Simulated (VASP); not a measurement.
# C (P6_3mc) in VASP: further runs

Runs on C. Level: PBE. Tasks: single point.

All numbers are computed with VASP 6.6.1; they aren't measurements. Logs are shortened: lines on timing, memory, paths and dates and some standing lists are left out, and cuts for length are marked.

## (1) The cell of the first run

The structure is hexagonal, space group P6_3mc (No. 186). The conventional cell has a = 2.513 Å, b = 2.513 Å, c = 6.909 Å, α = 90.00°, β = 90.00°, γ = 120.00°. Within 1.9 Å of C (site symmetry 3m) lie 3 C at 1.45 Å. C (site symmetry 3m) has 3 C at 1.45 Å within 1.9 Å.

## (2) Single point, PBE

Contents of INCAR:

```
SYSTEM = C
ALGO = Normal
EDIFF = 1E-6
ENCUT = 600
GGA = PE
GGA_COMPAT = .FALSE.
ISIF = 2
ISMEAR = -1
LASPH = .TRUE.
LCHARG = .FALSE.
LREAL = .FALSE.
LWAVE = .FALSE.
NBANDS = 16
NELM = 120
PREC = Accurate
SIGMA = 0.05
```

Contents of KPOINTS:

```
k-points
0
G
  11 11 4
  0 0 0
```

Contents of POSCAR:

```
C
1.0
    2.5131528077      0.0000000000      0.0000000000
   -1.2565764039      2.1764513798      0.0000000000
    0.0000000000      0.0000000000      6.9086265444
C
4
Direct
    0.0000000000      0.0000000000      0.0000000000
    0.0000000000      0.0000000000      0.5000000000
    0.3333333333      0.6666666667      0.0050000000
    0.6666666667      0.3333333333      0.5050000000
```

Potentials or basis: VASP PAW PBE potentials, release 64 (C).

Run with:

```bash
cat potpaw_PBE.64/C/POTCAR > POTCAR
mpirun -np 1 vasp_std > vasp.out
```

OUTCAR:

```text
SYSTEM = C
   EDIFF = 1E-6
   ENCUT = 600
   GGA = PE
   ISIF = 2
   ISMEAR = -1
   LASPH = .TRUE.
   LREAL = .FALSE.
   NELM = 120
   PREC = Accurate

 ion  position               nearest neighbor table
   1  0.000  0.000  0.000-   3 1.45   3 1.45   3 1.45
   2  0.000  0.000  0.500-   4 1.45   4 1.45   4 1.45
   3  0.333  0.667  0.005-   1 1.45   1 1.45   1 1.45
   4  0.667  0.333  0.505-   2 1.45   2 1.45   2 1.45

  LATTYP: Found a hexagonal cell.
 ALAT       =     2.5131528077
 C/A-ratio  =     2.7489878543

  Lattice vectors:

 A1 = (   2.5131528077,   0.0000000000,   0.0000000000)
 A2 = (  -1.2565764039,   2.1764513798,   0.0000000000)
 A3 = (   0.0000000000,   0.0000000000,   6.9086265444)

Analysis of symmetry for initial positions (statically):
=====================================================================
 Subroutine PRICEL returns:
 Original cell was already a primitive cell.

 Routine SETGRP: Setting up the symmetry group for a
 hexagonal supercell.

 Subroutine GETGRP returns: Found 12 space group operations
 (whereof  6 operations were pure point group operations)
 out of a pool of 24 trial point group operations.

The static configuration has the point symmetry C_3v.
 The point group associated with its full space group is C_6v.

Analysis of symmetry for dynamics (positions and initial velocities):
=====================================================================
 Subroutine PRICEL returns:
 Original cell was already a primitive cell.

 Routine SETGRP: Setting up the symmetry group for a
 hexagonal supercell.

 Subroutine GETGRP returns: Found 12 space group operations
 (whereof  6 operations were pure point group operations)
 out of a pool of 24 trial point group operations.

The dynamic configuration has the point symmetry C_3v.
 The point group associated with its full space group is C_6v.

 Subroutine INISYM returns: Found 12 space group operations
 (whereof  6 operations are pure point group operations),
 and found     1 'primitive' translations

----------------------------------------------------------------------------------------

                                     Primitive cell

  volume of cell :      37.7885

  direct lattice vectors                    reciprocal lattice vectors
     2.513152808  0.000000000  0.000000000     0.397906565  0.229731757  0.000000000
    -1.256576404  2.176451380  0.000000000     0.000000000  0.459463514  0.000000000
     0.000000000  0.000000000  6.908626544     0.000000000  0.000000000  0.144746571

  length of vectors
     2.513152808  2.513150387  6.908626544     0.459463072  0.459463514  0.144746571

  position of ions in fractional coordinates (direct lattice)
     0.000000000  0.000000000  0.000000000
     0.000000000  0.000000000  0.500000000
     0.333333333  0.666666667  0.005000000
     0.666666667  0.333333333  0.505000000

  ion indices of the primitive-cell ions
   primitive index   ion index
                 1           1
                 2           2
                 3           3
                 4           4

----------------------------------------------------------------------------------------

 KPOINTS: k-points

Automatic generation of k-mesh.
 Grid dimensions read from file:
 generate k-points for:   11   11    4

 Generating k-lattice:

  Cartesian coordinates                     Fractional coordinates (reciprocal lattice)
     0.036173324  0.020884705  0.000000000     0.090909091 -0.000000000  0.000000000
     0.000000000  0.041769410  0.000000000     0.000000000  0.090909091  0.000000000
     0.000000000  0.000000000  0.036186643     0.000000000  0.000000000  0.250000000

  Length of vectors
     0.041769370  0.041769410  0.036186643

  Shift w.r.t. Gamma in fractional coordinates (k-lattice)
     0.000000000  0.000000000  0.000000000

 Subroutine IBZKPT returns following result:
 ===========================================

 Found     48 irreducible k-points:

 Following reciprocal coordinates:
            Coordinates               Weight
  0.000000  0.000000  0.000000      1.000000
  0.090909  0.000000  0.000000      6.000000
  0.181818  0.000000  0.000000      6.000000
  0.272727  0.000000  0.000000      6.000000
  0.363636  0.000000  0.000000      6.000000
  0.454545  0.000000  0.000000      6.000000
[... 16 lines left out ...]
  0.090909  0.090909  0.250000     12.000000
  0.181818  0.090909  0.250000     24.000000
 [... further k-points ...]
   k-points           NKPTS =     48   k-points in BZ     NKDIM =     48   number of bands    NBANDS=     16
   number of dos      NEDOS =    301   number of ions     NIONS =      4
   total plane-waves  NPLWV =  22400
   dimension x,y,z NGX =    20 NGY =   20 NGZ =   56
   dimension x,y,z NGXF=    40 NGYF=   40 NGZF=  112
   ions per type =               4
   NGX,Y,Z   is equivalent  to a cutoff of  13.23, 13.23, 13.48 a.u.
   NGXF,Y,Z  is equivalent  to a cutoff of  26.46, 26.46, 26.95 a.u.
 SYSTEM =  C
   PREC   = accura    normal or accurate (medium, high low for compatibility)
   ISTART =      0    job   : 0-new  1-cont  2-samecut
   ICHARG =      2    charge: 1-file 2-atom 10-const
   ISPIN  =      1    spin polarized calculation?
   LNONCOLLINEAR =      F non collinear calculations
   LSORBIT =      F    spin-orbit coupling
   LASPH  =      T    aspherical Exc in radial PAW
   ENCUT  =  600.0 eV  44.10 Ry    6.64 a.u.   5.02  5.02 13.80*2*pi/ulx,y,z
   NELM   =    120;   NELMIN=  2; NELMDL= -5     # of ELM steps
   EDIFF  = 0.1E-05   stopping-criterion for ELM
   LREAL  =      F    real-space projection
   EDIFFG = 0.1E-04   stopping-criterion for IOM
   NSW    =      0    number of steps for IOM
   IBRION =     -1    ionic relax: 0-MD 1-quasi-New 2-CG
   NFREE  =      0    steps in history (QN), initial steepest desc. (CG)
   ISIF   =      2    stress and relaxation
   ISYM   =      2    0-nonsym 1-usesym 2-fastsym
   POTIM  = 0.5000    time-step for ionic-motion
   TEBEG  =    0.0;   TEEND  =   0.0 temperature during run
   PSTRESS=    0.0 pullay stress
   NELECT =      16.0000    total number of electrons
   NUPDOWN=      -1.0000    fix difference up-down
   EMIN   =  10.00;   EMAX   =-10.00  energy-range for DOS
   EFERMI =   0.00;   METHOD = LEGACY
   ISMEAR =    -1;   SIGMA  =   0.05  broadening in eV -4-tet -1-fermi 0-gaus
   EFERMI_NEDOS =   21; number of points for ismear=-14 and -15
   IALGO  =     38    algorithm
   IMIX   =      4    mixing-type and parameters
     AMIX     =   0.40;   BMIX     =  1.00
     AMIX_MAG =   1.60;   BMIX_MAG =  1.00
  volume/ion in A,a.u.               =       9.45        63.75
  Fermi-wavevector in a.u.,A,eV,Ry     =   1.229311  2.323060 20.561187  1.511205
  Thomas-Fermi vector in A             =   2.364203
   LORBIT       =      0    0 simple, 1 ext, 2 COOP (PROOUT), +10 PAW based schemes
   GGA     = PE    functional components
   LHFCALC =     F    Hartree Fock is set to
   AEXX    =    0.0000 exact exchange contribution
   IVDW    =     0    specifies the selected vdW correction
   LEPSILON=     F    determine dielectric tensor
   LRPA    =     F    only Hartree local field effects (RPA)
 non-spin polarized calculation
  energy-cutoff  :      600.00
  volume of cell :       37.79
 maximum number of plane-waves:      1283
 NGX is ok and might be reduce to    20

 number of electron      16.0000000 magnetization

 Free energy of the ion-electron system (eV)
  ---------------------------------------------------
  ext. energy  EPLUGINS =         0.00000000
  ---------------------------------------------------
  free energy    TOTEN  =       -36.76710294 eV

  energy without entropy =      -36.76710232  energy(sigma->0) =      -36.76710263

 E-fermi :   4.1306     XC(G=0): -10.0098

 val. band max:        3.5513236658   @ k =   0.3636   0.2727   0.0000
 cond. band min:       4.7425111371   @ k =   0.3636   0.2727   0.0000
 fundamental gap:      1.1911874713
 Fermi energy:         4.1306387624

 k-point     1 :       0.0000    0.0000    0.0000
  band No.  band energies     occupation
      1     -15.0794      2.00000
      2     -14.8338      2.00000
      3      -3.9411      2.00000
      4      -2.2104      2.00000
      5       1.0546      2.00000
      6       1.0546      2.00000
[... 8 lines left out ...]
     15      14.7146      0.00000
     16      14.9627      0.00000

 k-point     2 :       0.0909    0.0000    0.0000
  band No.  band energies     occupation
      1     -14.8893      2.00000
      2     -14.6465      2.00000
      3      -3.7131      2.00000
      4      -1.9971      2.00000
      5       0.2939      2.00000
      6       0.3236      2.00000
[... 8 lines left out ...]
     15      14.3208      0.00000
     16      14.3884      0.00000

 k-point     3 :       0.1818    0.0000    0.0000
  band No.  band energies     occupation
      1     -14.3213      2.00000
      2     -14.0871      2.00000
      3      -3.0355      2.00000
      4      -1.5624      2.00000
      5      -1.5008      2.00000
      6      -1.3590      2.00000
[... 8 lines left out ...]
     15      14.8618      0.00000
     16      14.8679      0.00000

 k-point     4 :       0.2727    0.0000    0.0000
  band No.  band energies     occupation
      1     -13.3845      2.00000
      2     -13.1648      2.00000
      3      -3.8467      2.00000
      4      -3.7571      2.00000
      5      -1.9299      2.00000
      6      -1.0695      2.00000
[... 8 lines left out ...]
     15      17.5458      0.00000
     16      17.5821      0.00000

 k-point     5 :       0.3636    0.0000    0.0000
  band No.  band energies     occupation
      1     -12.1002      2.00000
      2     -11.9006      2.00000
      3      -6.1705      2.00000
      4      -6.0518      2.00000
      5      -1.7536      2.00000
      6      -1.7095      2.00000
[... 8 lines left out ...]
     15      18.2166      0.00000
     16      20.4229      0.00000

 k-point     6 :       0.4545    0.0000    0.0000
  band No.  band energies     occupation
      1     -10.5550      2.00000
      2     -10.3923      2.00000
      3      -8.2553      2.00000
      4      -8.1246      2.00000
      5      -2.1167      2.00000
      6      -2.0713      2.00000
[... 8 lines left out ...]
     15      17.6017      0.00000
     16      19.1135      0.00000
[... 267 lines left out ...]
 k-point    21 :       0.3636    0.0000    0.2500
  band No.  band energies     occupation
      1     -12.0720      2.00000
      2     -11.9308      2.00000
      3      -6.1534      2.00000
      4      -6.0696      2.00000
      5      -1.7471      2.00000
      6      -1.7158      2.00000
[... 8 lines left out ...]
     15      18.5048      0.00000
     16      19.8829      0.00000

 k-point    22 :       0.4545    0.0000    0.2500
  band No.  band energies     occupation
      1     -10.5315      2.00000
      2     -10.4166      2.00000
      3      -8.2372      2.00000
      4      -8.1446      2.00000
      5      -2.1101      2.00000
      6      -2.0779      2.00000
[... 8 lines left out ...]
     15      17.3069      0.00000
     16      18.7793      0.00000

 k-point    23 :       0.0909    0.0909    0.2500
  band No.  band energies     occupation
      1     -14.4771      2.00000
      2     -14.3096      2.00000
      3      -3.0474      2.00000
      4      -1.8668      2.00000
      5      -0.8579      2.00000
      6      -0.8383      2.00000
[... 8 lines left out ...]
     15      13.5989      0.00000
     16      13.6671      0.00000

 k-point    24 :       0.1818    0.0909    0.2500
  band No.  band energies     occupation
      1     -13.7261      2.00000
      2     -13.5666      2.00000
      3      -2.7409      2.00000
      4      -2.6980      2.00000
      5      -2.1593      2.00000
      6      -1.1384      2.00000
[... 8 lines left out ...]
     15      15.1159      0.00000
     16      15.2306      0.00000

 [... further k-points ...]

------------------------ aborting loop because EDIFF is reached ----------------------------------------

  FORCE on cell =-STRESS in cart. coord.  units (eV):
  Direction    XX          YY          ZZ          XY          YZ          ZX
  --------------------------------------------------------------------------------------
  -------------------------------------------------------------------------------------
  Total       -4.9192148     -4.9192022      0.4721989      0.0000000      0.0000000      0.0000000
  in kB     -208.5675740   -208.5670383     20.0205503      0.0000000      0.0000000      0.0000000
  external PRESSURE =    -132.3713540 kB  Pullay stress =       0.0000000 kB

 VOLUME and BASIS-vectors are now :
 -----------------------------------------------------------------------------
  energy-cutoff  :      600.00
  volume of cell :       37.79
      direct lattice vectors                 reciprocal lattice vectors
     2.513152808  0.000000000  0.000000000     0.397906565  0.229731757  0.000000000
    -1.256576404  2.176451380  0.000000000     0.000000000  0.459463514  0.000000000
     0.000000000  0.000000000  6.908626544     0.000000000  0.000000000  0.144746571

 POSITION                                       TOTAL-FORCE (eV/Angst)
 -----------------------------------------------------------------------------------
      0.00000      0.00000      0.00000        -0.000000     -0.000000      0.577103
      0.00000      0.00000      3.45431         0.000000     -0.000000      0.577103
     -0.00000      1.45097      0.03454        -0.000000     -0.000000     -0.577103
      1.25658      0.72548      3.48886         0.000000      0.000000     -0.577103
 -----------------------------------------------------------------------------------
    total drift:                                0.000000      0.000000      0.000073

  FREE ENERGIE OF THE ION-ELECTRON SYSTEM (eV)
  ---------------------------------------------------
  free  energy   TOTEN  =       -36.7671029358 eV

  energy  without entropy=      -36.7671023202  energy(sigma->0) =      -36.76710263
```

Run time: 27 s. Hardware: 1 thread of Intel Xeon 8481C, shared host; peak memory 0.16 GiB.

What came out:

```yaml
Free_energy: -36.7671 eV
Pressure: -13.2 GPa
Largest_force: 0.577 eV/Å
```

Forces on the atoms (eV/Å):
```
C    0.000  0.000  0.577
C    0.000  0.000  0.577
C    0.000  0.000 -0.577
C    0.000  0.000 -0.577
```

Caveat: the stress differs along the axes, from -21 to 2 GPa; this functional lacks dispersion, which binds layers or chains, so the pressure and a relaxed spacing across them are unreliable.

## (3) Single point, PBE

This run uses another cell than the first one, of 8.49 Å³/atom.

Contents of INCAR:

```
SYSTEM = C
PREC     = Accurate       ! precision mode
ENCUT    = 600            ! plane-wave cutoff, eV
EDIFF    = 1E-6           ! SCF threshold, eV
ISMEAR   = -1             ! smearing method
SIGMA    = 0.05           ! smearing width, eV
LREAL    = .False.        ! projectors in reciprocal space
LASPH    = .True.         ! aspherical terms in the spheres
NELM     = 120            ! most SCF steps
ALGO     = Normal         ! electronic algorithm
ISIF     = 2              ! what is computed and relaxed
LWAVE    = .False.        ! write WAVECAR
LCHARG   = .False.        ! write CHGCAR
GGA      = PE             ! functional
NBANDS   = 16             ! bands
GGA_COMPAT= .False.
```

Contents of KPOINTS:

```
Automatic mesh
0
Gamma
  11 11 4
  0 0 0
```

Contents of POSCAR:

```
C
1.0
    2.4252842608      0.0000000000      0.0000000000
   -1.2126421304      2.1003550837      0.0000000000
    0.0000000000      0.0000000000      6.6670769761
C
4
Direct
    0.0000000000      0.0000000000      0.0000000000
    0.0000000000      0.0000000000      0.5000000000
    0.3333333333      0.6666666667      0.0050000000
    0.6666666667      0.3333333333      0.5050000000
```

Potentials or basis: VASP PAW PBE potentials, release 64 (C).

Run with:

```bash
cat potpaw_PBE.64/C/POTCAR > POTCAR
mpirun -np 1 vasp_std > vasp.out
```

It took 32 s on 1 thread of Intel Xeon (Emerald Rapids), shared host; peak memory 0.15 GiB.

The run converged. Its results:

```
Free energy   : -36.7512 eV
Pressure      : 15.9 GPa
Largest force : 0.552 eV/Å
```

Forces in eV/Å, atoms in the order of the input:
```
C    0.000  0.000  0.552
C    0.000  0.000  0.552
C    0.000  0.000 -0.552
C    0.000  0.000 -0.552
```

Stress tensor (GPa, compression positive):
```
22.30  0.00  0.00
 0.00 22.30  0.00
 0.00  0.00  3.20
```

Caveat: the stress differs along the axes, from 3 to 22 GPa; this functional lacks dispersion, which binds layers or chains, so the pressure and a relaxed spacing across them are unreliable.

(Part 1 of 2 ends here.)
